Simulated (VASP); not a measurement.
# B15N16 (a cell with a defect) in VASP: further runs

B15N16 (a cell with a defect) is run at these levels: PBE; tasks: single point.

Program: VASP 6.6.1. These are calculated values, not measurements. Logs are shortened: lines on timing, memory, paths and dates and some standing lists are left out, and cuts for length are marked.

## (1) The cell of the first run

The cell holds a defect, 31 atoms: a = 6.277 Å, b = 6.277 Å, c = 6.277 Å, α = 109.47°, β = 109.47°, γ = 109.47°.

## (2) Single point, PBE

Input file INCAR:

```
SYSTEM = B15N16
  ALGO = Normal
  EDIFF = 1E-6
  ENCUT = 520
  GGA = PE
  GGA_COMPAT = .False.
  ISIF = 2
  ISMEAR = -1
  LASPH = .True.
  LCHARG = .False.
  LREAL = Auto
  LWAVE = .False.
  NBANDS = 84
  NELECT = 128.0
  NELM = 120
  PREC = Accurate
  SIGMA = 0.01
```

Input file KPOINTS:

```
k-points
0
Gamma
  1 1 1
  0 0 0
```

Input file POSCAR:

```
B15N16
1.0
   -3.6241103800      3.6241103800     -3.6241103800
    3.6241103800      3.6241103800      3.6241103800
    3.6241103800     -3.6241103800     -3.6241103800
B N
15 16
Direct
    0.0880963786      0.0896228221      0.1227597819
    0.0089304675      0.2475887614      0.7537317337
    0.0089125321      0.5007050861      0.4991631905
   -0.0055082483      0.7501268491      0.2476158025
    0.2479644398      0.0085586521      0.7538777006
    0.2545466068      0.5147653643      0.2591522888
    0.2484164127      0.7519271529     -0.0003875434
    0.5011908605      0.0089888267      0.4995169325
    0.5139488881      0.2541164323      0.2591956098
    0.4889904871      0.4887653284     -0.0106459230
    0.4938028405      0.7375312062      0.7352114645
    0.7496358320     -0.0057803151      0.2476609170
    0.7518420286      0.2483472923     -0.0001571420
    0.7381676383      0.4935136661      0.7353611564
    0.7478919558      0.7475811209      0.5049177062
   -0.0247103401     -0.0242651274      0.2387919818
    0.0094453525      0.2602693906      0.0182916614
    0.0048349797      0.5008235980      0.7516041771
   -0.0013537115      0.7515302280      0.5041070245
    0.2599258580      0.0094435589      0.0180633295
    0.2461042591      0.2457161639      0.7681872813
    0.2458039095      0.5191296077      0.4921148401
    0.2484079969      0.7567909673      0.2473721565
    0.5011457460      0.0043413413      0.7516423934
    0.5198729626      0.2458008743      0.4927632751
    0.5029566732      0.5030133768      0.2483529489
    0.4932113850      0.7448087163     -0.0056881546
    0.7517676655     -0.0016929672      0.5042753416
    0.7562560774      0.2481182706      0.2473405625
    0.7452295093      0.4932625700     -0.0054598227
    0.7255435746      0.7251143659      0.7256306305
```

Potentials or basis: VASP PAW PBE potentials, release 64 (B, N).

The run is started by

```sh
$ cat potpaw_PBE.64/B/POTCAR potpaw_PBE.64/N/POTCAR > POTCAR
$ mpirun -np 1 vasp_gam > vasp.out
```

OUTCAR:

```text
SYSTEM = B15N16
   EDIFF = 1E-6
   ENCUT = 520
   GGA = PE
   ISIF = 2
   ISMEAR = -1
   LASPH = .True.
   LREAL = Auto
   NELECT = 128.0
   NELM = 120
   PREC = Accurate

 ion  position               nearest neighbor table
   1  0.088  0.090  0.123-  16 1.38  17 1.56  20 1.57
   2  0.009  0.248  0.754-  21 1.47  28 1.58  18 1.60  17 1.63
   3  0.009  0.501  0.499-  22 1.47  29 1.58  19 1.59  18 1.59
   4  0.994  0.750  0.248-  16 1.48  23 1.58  30 1.59  19 1.60
   5  0.248  0.009  0.754-  21 1.47  19 1.58  24 1.60  20 1.63
   6  0.255  0.515  0.259-  22 1.47  17 1.55  23 1.56  26 1.61
   7  0.248  0.752  1.000-  23 1.55  18 1.55  20 1.56  27 1.56
   8  0.501  0.009  0.500-  25 1.47  23 1.58  28 1.59  24 1.59
   9  0.514  0.254  0.259-  25 1.47  20 1.55  29 1.56  26 1.61
  10  0.489  0.489  0.989-  21 1.49  26 1.57  27 1.59  30 1.59
  11  0.494  0.738  0.735-  22 1.49  31 1.50  27 1.61  24 1.63
  12  0.750  0.994  0.248-  16 1.48  29 1.58  27 1.59  28 1.60
  13  0.752  0.248  1.000-  29 1.55  24 1.55  17 1.56  30 1.56
  14  0.738  0.494  0.735-  25 1.49  31 1.50  30 1.61  18 1.63
  15  0.748  0.748  0.505-  31 1.49  26 1.56  28 1.57  19 1.57
  16  0.975  0.976  0.239-   1 1.38  12 1.48   4 1.48
  17  0.009  0.260  0.018-   6 1.55  13 1.56   1 1.56   2 1.63
  18  0.005  0.501  0.752-   7 1.55   3 1.59   2 1.60  14 1.63
  19  0.999  0.752  0.504-  15 1.57   5 1.58   3 1.59   4 1.60
  20  0.260  0.009  0.018-   9 1.55   7 1.56   1 1.57   5 1.63
  21  0.246  0.246  0.768-   2 1.47   5 1.47  10 1.49
  22  0.246  0.519  0.492-   3 1.47   6 1.47  11 1.49
  23  0.248  0.757  0.247-   7 1.55   6 1.56   4 1.58   8 1.58
  24  0.501  0.004  0.752-  13 1.55   8 1.59   5 1.60  11 1.63
  25  0.520  0.246  0.493-   8 1.47   9 1.47  14 1.49
  26  0.503  0.503  0.248-  15 1.56  10 1.57   6 1.61   9 1.61
  27  0.493  0.745  0.994-   7 1.56  10 1.59  12 1.59  11 1.61
  28  0.752  0.998  0.504-  15 1.57   2 1.58   8 1.59  12 1.60
  29  0.756  0.248  0.247-  13 1.55   9 1.56  12 1.58   3 1.58
  30  0.745  0.493  0.995-  13 1.56  10 1.59   4 1.59  14 1.61
  31  0.726  0.725  0.726-  15 1.49  14 1.50  11 1.50

  LATTYP: Found a body centered cubic cell.
 ALAT       =     7.2482207600

  Lattice vectors:

 A1 = (  -3.6241103800,   3.6241103800,  -3.6241103800)
 A2 = (   3.6241103800,   3.6241103800,   3.6241103800)
 A3 = (   3.6241103800,  -3.6241103800,  -3.6241103800)

Analysis of symmetry for initial positions (statically):
=====================================================================
 Subroutine PRICEL returns:
 Original cell was already a primitive cell.

 Routine SETGRP: Setting up the symmetry group for a
 body centered cubic supercell.

 Subroutine GETGRP returns: Found  1 space group operations
 (whereof  1 operations were pure point group operations)
 out of a pool of 48 trial point group operations.

The static configuration has the point symmetry C_1 .

Analysis of symmetry for dynamics (positions and initial velocities):
=====================================================================
 Subroutine PRICEL returns:
 Original cell was already a primitive cell.

 Routine SETGRP: Setting up the symmetry group for a
 body centered cubic supercell.

 Subroutine GETGRP returns: Found  1 space group operations
 (whereof  1 operations were pure point group operations)
 out of a pool of 48 trial point group operations.

The dynamic configuration has the point symmetry C_1 .

 Subroutine INISYM returns: Found  1 space group operations
 (whereof  1 operations are pure point group operations),
 and found     1 'primitive' translations

----------------------------------------------------------------------------------------

                                     Primitive cell

  volume of cell :     190.3988

  direct lattice vectors                    reciprocal lattice vectors
    -3.624110380  3.624110380 -3.624110380     0.000000000  0.137964893 -0.137964893
     3.624110380  3.624110380  3.624110380     0.137964893  0.137964893  0.000000000
[... 48 lines left out ...]
   NFREE  =      0    steps in history (QN), initial steepest desc. (CG)
   ISIF   =      2    stress and relaxation
   ISYM   =      2    0-nonsym 1-usesym 2-fastsym
   POTIM  = 0.5000    time-step for ionic-motion
   TEBEG  =    0.0;   TEEND  =   0.0 temperature during run
   PSTRESS=    0.0 pullay stress
   NELECT =     128.0000    total number of electrons
   NUPDOWN=      -1.0000    fix difference up-down
   EMIN   =  10.00;   EMAX   =-10.00  energy-range for DOS
   EFERMI =   0.00;   METHOD = LEGACY
   ISMEAR =    -1;   SIGMA  =   0.01  broadening in eV -4-tet -1-fermi 0-gaus
   EFERMI_NEDOS =   21; number of points for ismear=-14 and -15
   IALGO  =     38    algorithm
   IMIX   =      4    mixing-type and parameters
     AMIX     =   0.40;   BMIX     =  1.00
     AMIX_MAG =   1.60;   BMIX_MAG =  1.00
  volume/ion in A,a.u.               =       6.14        41.45
  Fermi-wavevector in a.u.,A,eV,Ry     =   1.434135  2.710122 27.983695  2.056744
  Thomas-Fermi vector in A             =   2.553577
   LORBIT       =      0    0 simple, 1 ext, 2 COOP (PROOUT), +10 PAW based schemes
   GGA     = PE    functional components
[... 5 lines left out ...]
 non-spin polarized calculation
  energy-cutoff  :      520.00
  volume of cell :      190.40
 maximum number of plane-waves:      2545
 NGX is ok and might be reduce to    48
   NGX = 23   NGY = 23   NGZ = 23

 number of electron     128.0000004 magnetization

 Free energy of the ion-electron system (eV)
  ---------------------------------------------------
  ext. energy  EPLUGINS =         0.00000000
  ---------------------------------------------------
  free energy    TOTEN  =      -236.46337059 eV

  energy without entropy =     -236.46337059  energy(sigma->0) =     -236.46337059

 E-fermi :   8.6035     XC(G=0): -12.7041

 val. band max:        8.3579503379   @ k =   0.0000   0.0000   0.0000
 cond. band min:      10.6047217459   @ k =   0.0000   0.0000   0.0000
 fundamental gap:      2.2467714080
 Fermi energy:         8.6034511424

 k-point     1 :       0.0000    0.0000    0.0000
  band No.  band energies     occupation
      1     -13.2936      2.00000
      2     -10.1700      2.00000
      3     -10.1288      2.00000
      4     -10.0550      2.00000
      5      -9.8748      2.00000
      6      -9.7622      2.00000
[... 68 lines left out ...]
     75      16.0335      0.00000
     76      16.2472      0.00000
 [bands above 76 left out]

------------------------ aborting loop because EDIFF is reached ----------------------------------------

  FORCE on cell =-STRESS in cart. coord.  units (eV):
  Direction    XX          YY          ZZ          XY          YZ          ZX
  --------------------------------------------------------------------------------------
  -------------------------------------------------------------------------------------
  Total       44.6079745     51.1527538     44.8359472      3.5627544     -3.5456602     -1.3648147
  in kB      375.3693815    430.4427136    377.2877381     29.9800415    -29.8361962    -11.4847100
  external PRESSURE =     394.3666110 kB  Pullay stress =       0.0000000 kB

 VOLUME and BASIS-vectors are now :
 -----------------------------------------------------------------------------
  energy-cutoff  :      520.00
  volume of cell :      190.40
      direct lattice vectors                 reciprocal lattice vectors
    -3.624110380  3.624110380 -3.624110380     0.000000000  0.137964893 -0.137964893
     3.624110380  3.624110380  3.624110380     0.137964893  0.137964893  0.000000000
     3.624110380 -3.624110380 -3.624110380     0.137964893  0.000000000 -0.137964893

 POSITION                                       TOTAL-FORCE (eV/Angst)
 -----------------------------------------------------------------------------------
      0.45043      0.19918     -0.43936        -2.425650     -0.486102      2.195583
      3.59653     -1.80195     -1.86668        -0.040941      0.085003      0.058471
      3.59133      0.03789     -0.02671         0.091886      0.094364     -0.106487
      0.01178      5.42530     -1.78299         0.035669      0.041652     -0.067973
      1.86450     -1.80247     -3.59977        -0.040472      0.080279      0.059683
      1.88226      1.84888      0.00387         0.141793     -0.143262     -0.364866
[... 23 lines left out ...]
      2.69117      0.88411     -4.51748         0.107671      0.028781     -0.104226
      2.62821      2.62758     -2.63132         0.060462      0.050552     -0.048484
 -----------------------------------------------------------------------------------
    total drift:                               -0.000741      0.004994      0.000503

  FREE ENERGIE OF THE ION-ELECTRON SYSTEM (eV)
  ---------------------------------------------------
  free  energy   TOTEN  =      -236.4633705925 eV

  energy  without entropy=     -236.4633705925  energy(sigma->0) =     -236.46337059
```

Wall time 24 s (1 thread of AMD EPYC 9R45 (Zen 5), shared host); peak memory 0.28 GiB.

Results:

```
Free energy   : -236.4634 eV
Largest force : 3.308 eV/Å
```

Forces on the atoms (eV/Å):
```
B   -2.426 -0.486  2.196
B   -0.041  0.085  0.058
B    0.092  0.094 -0.106
B    0.036  0.042 -0.068
B   -0.040  0.080  0.060
B    0.142 -0.143 -0.365
B    0.004 -0.082 -0.134
B    0.097  0.077 -0.088
B    0.345 -0.087 -0.163
B    0.067  0.018 -0.059
B    0.135 -0.028  0.057
B    0.063  0.061 -0.039
B    0.131 -0.067  0.011
B   -0.035 -0.025 -0.124
B    0.009  0.055 -0.004
N   -0.136  0.245  0.110
N   -0.136 -0.210 -0.217
N    0.055  0.081 -0.162
N    0.128  0.062  0.050
N    0.298 -0.245  0.139
N    0.020  0.032 -0.004
N    0.558  0.188 -0.078
N   -0.007 -0.039 -0.093
N    0.190  0.075 -0.045
N    0.073  0.159 -0.506
N    0.052 -0.098 -0.060
N    0.123  0.033 -0.101
N   -0.048  0.066 -0.112
N    0.084 -0.023 -0.001
N    0.108  0.029 -0.104
N    0.060  0.051 -0.048
```

Levels at points of the mesh, in eV from the Fermi level:
| k point | band 62 | band 63 | band 64 | band 65 | band 66 | band 67 |
| --- | --- | --- | --- | --- | --- | --- |
| (0.00, 0.00, 0.00) | -0.75 | -0.46 | -0.25 | 2.00 | 2.97 | 3.09 |

Caveat: the k points lie up to 1.23 Å⁻¹ apart; the cell carries a net charge on a neutralising background, which shifts energy and pressure; the cell is charged against a uniform background, so pressure and absolute levels hang on convention.

## (3) Single point, PBE

Input file INCAR:

```
SYSTEM = B15N16
PREC     = Accurate       ! precision mode
ENCUT    = 520            ! plane-wave cutoff, eV
EDIFF    = 1E-6           ! SCF threshold, eV
ISMEAR   = -1             ! smearing method
SIGMA    = 0.01           ! smearing width, eV
LREAL    = Auto         
LASPH    = .True.         ! aspherical terms in the spheres
NELM     = 120            ! most SCF steps
ALGO     = Normal         ! electronic algorithm
ISIF     = 2              ! what is computed and relaxed
LWAVE    = .False.        ! write WAVECAR
LCHARG   = .False.        ! write CHGCAR
GGA      = PE             ! functional
NBANDS   = 84             ! bands
NELECT   = 128.0        
GGA_COMPAT= .False.
```

Input file KPOINTS:

```
regular mesh
0
Gamma
  1 1 1
  0 0 0
```

Input file POSCAR:

```
B15N16
1.0
   -3.6241103800      3.6241103800     -3.6241103800
    3.6241103800      3.6241103800      3.6241103800
    3.6241103800     -3.6241103800     -3.6241103800
B N
15 16
Direct
    0.2133691910      0.2148957726      0.3748595814
    0.0066267297      0.2503542676      0.7624159339
    0.0000344912      0.4965390982      0.4977846453
   -0.0050889730      0.7505455725      0.2500119767
    0.2508412837      0.0061877254      0.7622661040
    0.2434302236      0.5036489810      0.2384757663
    0.2497088679      0.7575065912     -0.0018895672
    0.4968390339      0.0003497410      0.4980151846
    0.5027893218      0.2429561762      0.2384323074
    0.4910089135      0.4906978026     -0.0072907548
    0.5032334308      0.7418914487      0.7438953887
    0.7500098548     -0.0054065682      0.2499668622
    0.7577843145      0.2495764216     -0.0015356872
    0.7421214362      0.5027153726      0.7437494219
    0.7476717638      0.7474461912      0.5082735642
   -0.0154679340     -0.0150231351      0.2588356594
    0.0017245612      0.2750494316      0.0055129392
   -0.0024617076      0.5007333689      0.7459848671
   -0.0012753475      0.7467573325      0.5030876019
    0.2751444894      0.0010726770      0.0048645042
    0.2479476080      0.2475179854      0.7719969059
    0.2391886309      0.4900125310      0.4793354280
    0.2490710562      0.7574540266      0.2502556227
    0.5012657755     -0.0027459153      0.7460230833
    0.4898978822      0.2394148933      0.4795637599
    0.5026392160      0.5026957816      0.2492746923
    0.4955269878      0.7420663882     -0.0066482523
    0.7469347553     -0.0014682224      0.5033157958
    0.7569510066      0.2488125100      0.2502870787
    0.7425742369      0.4954574535     -0.0064797971
    0.7259522267      0.7255638555      0.7294403930
```

Potentials or basis: VASP PAW PBE potentials, release 64 (B, N).

The run is started by

```sh
$ cat potpaw_PBE.64/B/POTCAR potpaw_PBE.64/N/POTCAR > POTCAR
$ mpirun -np 1 vasp_gam > vasp.out
```

Wall time 26 s (1 thread of AMD EPYC 9R45 (Zen 5), shared host); peak memory 0.27 GiB.

It converged, with:

```yaml
Free_energy: -236.4632 eV
Largest_force: 3.307 eV/Å
```

Forces on the atoms (eV/Å):
```
B    2.196 -0.486 -2.425
B    0.057 -0.027  0.136
B    0.012 -0.067  0.131
B   -0.067  0.043  0.035
B   -0.125 -0.025 -0.035
B   -0.365 -0.144  0.143
B   -0.088  0.076  0.097
B   -0.134 -0.082  0.003
B   -0.163 -0.086  0.344
B   -0.004  0.053  0.009
B    0.058  0.085 -0.041
B   -0.039  0.061  0.062
B   -0.107  0.094  0.093
B    0.060  0.080 -0.041
B   -0.058  0.018  0.066
N    0.110  0.245 -0.135
N   -0.079  0.187  0.557
N   -0.044  0.076  0.189
N   -0.105  0.029  0.108
N   -0.505  0.159  0.074
N   -0.049  0.051  0.060
N   -0.217 -0.210 -0.137
N   -0.093 -0.039 -0.007
N   -0.161  0.081  0.055
N    0.139 -0.245  0.298
N   -0.061 -0.098  0.053
N   -0.113  0.066 -0.048
N   -0.101  0.033  0.123
N   -0.001 -0.023  0.085
N    0.050  0.062  0.127
N   -0.004  0.033  0.020
```

Levels at points of the mesh, in eV from the Fermi level:
| k point | band 62 | band 63 | band 64 | band 65 | band 66 | band 67 |
| --- | --- | --- | --- | --- | --- | --- |
| (0.00, 0.00, 0.00) | -0.82 | -0.53 | -0.31 | 1.93 | 2.90 | 3.02 |

Caveat: the k points lie up to 1.23 Å⁻¹ apart; the cell carries a net charge on a neutralising background, which shifts energy and pressure; the cell is charged against a uniform background, so pressure and absolute levels hang on convention.

## (4) Single point, PBE, collinear spin

Input file INCAR:

```
  PREC = Accurate
  ENCUT = 520
  EDIFF = 1E-6
  ISMEAR = -1
  SIGMA = 0.01
  LREAL = Auto
  LASPH = True
  NELM = 200
  ALGO = Normal
  ISIF = 2
  LWAVE = False
  LCHARG = False
  ISPIN = 2
  MAGMOM = 0 0 0 0 0 0 0 0 0 0 0 0 0 0 0 0.12 0.03 0.01 0.01 0.03 0.17 0.03 0.01 0.01 0.03 0.06 0.01 0.01 0.01 0.01 0.17
  LORBIT = 11
  NUPDOWN = 1.0
  GGA = PE
  NELECT = 127.0
  NBANDS = 88
  GGA_COMPAT = False
```

Input file KPOINTS:

```
regular mesh
0
Gamma
  1 1 1
```

Input file POSCAR:

```
B15N16
1.0
   -3.6241103800      3.6241103800     -3.6241103800
    3.6241103800      3.6241103800      3.6241103800
    3.6241103800     -3.6241103800     -3.6241103800
B N
15 16
Direct
    0.0899337950      0.0862243329      0.1196915807
    0.0059781568      0.2479792020      0.7543742363
    0.0088051954      0.4989750064      0.5002020661
   -0.0045949208      0.7473156764      0.2479356051
    0.2486698543      0.0055704705      0.7527916410
    0.2559341198      0.5135991471      0.2599155106
    0.2481475192      0.7504223699      0.0003872675
    0.4998378388      0.0075497149      0.4989661766
    0.5163043627      0.2549120758      0.2596037100
    0.4934653784      0.4927887986     -0.0098380006
    0.4929067585      0.7413346224      0.7386775565
    0.7499640505     -0.0045950587      0.2488772155
    0.7519726814      0.2474243072      0.0003189748
    0.7391298054      0.4918502234      0.7374887130
    0.7524693550      0.7518367859      0.5057228693
   -0.0246116952     -0.0265636225      0.2383564267
    0.0095678653      0.2581227948      0.0172747222
    0.0034724384      0.4997975531      0.7517693211
   -0.0007462521      0.7510499722      0.5040347309
    0.2596645525      0.0081064032      0.0170928845
    0.2465387106      0.2464869737      0.7720058736
    0.2478823506      0.5178269432      0.4945911719
    0.2487429756      0.7547637111      0.2480214193
    0.5010865591      0.0041593656      0.7520813977
    0.5155343806      0.2448007668      0.4907870659
    0.5041859404      0.5028856213      0.2502256844
    0.4935945135      0.7453481591     -0.0052967482
    0.7524654920     -0.0012146429      0.5045232645
    0.7574591313      0.2482482335      0.2483187336
    0.7455266856      0.4925083159     -0.0058219805
    0.7236156532      0.7232130717      0.7249966818
```

The run is started by

```sh
$ cat potpaw_PBE.64/B/POTCAR potpaw_PBE.64/N/POTCAR > POTCAR
$ mpirun -np 1 vasp_gam > vasp.out
```

It took 57 s on 1 thread of AMD EPYC 9R45 (Zen 5), shared host; peak memory 0.35 GiB.

The run converged. Its results:

- Free energy: -244.8483 eV
- Largest force: 3.107 eV/Å
- Net moment: 1.00 μB per cell
- Site moments: B +0.00, -0.01, -0.00 (each value once); N +0.10, +0.03, +0.01, +0.02, +0.04, +0.19, +0.05, +0.00, +0.07, +0.23 (each value once) μB
- Valence electrons inside the program's atomic spheres: B 2.04, 2.06, 2.08, 2.12, 2.09, 2.13, 2.10 (each value once); N 4.07, 3.99, 3.98, 4.01, 4.05, 4.02, 3.96 (each value once)

Forces on the atoms (eV/Å):
```
B   -2.019 -0.516  2.305
B   -0.022  0.056  0.015
B    0.076  0.053 -0.094
B    0.034  0.060 -0.047
B   -0.063  0.085  0.013
B    0.147 -0.087 -0.325
B   -0.029 -0.058 -0.130
B    0.089  0.093 -0.078
B    0.326 -0.160 -0.125
B    0.065  0.014 -0.068
B    0.156  0.000  0.029
B    0.072  0.046 -0.040
B    0.143 -0.070  0.008
B   -0.050 -0.038 -0.121
B    0.009  0.046 -0.012
N   -0.130  0.245  0.129
N   -0.116 -0.198 -0.221
N    0.042  0.056 -0.176
N    0.072  0.071  0.046
N    0.093 -0.152  0.117
N    0.054  0.038 -0.047
N    0.482  0.143 -0.088
N    0.000 -0.021 -0.087
N    0.145  0.091 -0.049
N    0.067  0.161 -0.501
N    0.078 -0.092 -0.070
N    0.099  0.024 -0.090
N   -0.042  0.065 -0.117
N    0.093 -0.032 -0.005
N    0.082  0.031 -0.114
N    0.049  0.046 -0.055
```

Caveat: the k points lie up to 1.23 Å⁻¹ apart; the cell carries a net charge on a neutralising background, which shifts energy and pressure; the cell is charged against a uniform background, so pressure and absolute levels hang on convention; the total moment is fixed, so each spin has its own Fermi level.
